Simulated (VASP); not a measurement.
InSe:

```xyz
4
Lattice="2.0132 1.1623 8.4959 -2.0132 1.1623 8.4959 0.0000 -2.3247 8.4959" Properties=species:S:1:pos:R:3 pbc="T T T"
In    0.0000    0.0000   22.6484
In    0.0000    0.0000    0.0000
Se    0.0000    0.0000    4.3813
Se    0.0000    0.0000    9.7745
```

Base run:

| Quantity | Value |
| --- | --- |
| Program | VASP 6.6.1 |
| Functional | SVWN5 |
| Potentials or basis | VASP PAW PBE potentials, release 64 (In_d, Se) |
| Cutoff | 520 eV |
| k mesh | 8 × 8 × 8 |
| Occupations | fermi-dirac, width 0.05 eV |
| Spin | no spin polarisation |

Its results: band gap on the k mesh 0.16 eV; pressure -2.4 GPa; largest force 0.203 eV/Å.

The run is repeated on the same cell with these changes: functional from SVWN5 to BLYP; further incar settings from ALGO = Normal; EDIFF = 1e-07; NBANDS = 27 to ALGO = Normal; EDIFF = 1e-06; NBANDS = 27. What comes out?

Band gap on the k mesh 0.33 eV; pressure 4.6 GPa; largest force 0.373 eV/Å.

Caveats: the PAW data sets were made with another functional, which shifts forces and pressure a little; spin-orbit coupling is left out, which moves the levels of the heavy elements; the cell stands under pressure (at least some runs).

A k mesh can miss the band edges.

Wall-clock times with 4 atoms in the input: BLYP single point, 19 min; SVWN5 single point, 19 min. They ran on one MPI rank of Intel Xeon Platinum 8259CL (Skylake/Cascade Lake). Launch command: `mpirun -np 1 vasp_std > vasp.out`. The times give a sense of scale, and aren't a controlled comparison. The hosts were shared with other jobs.
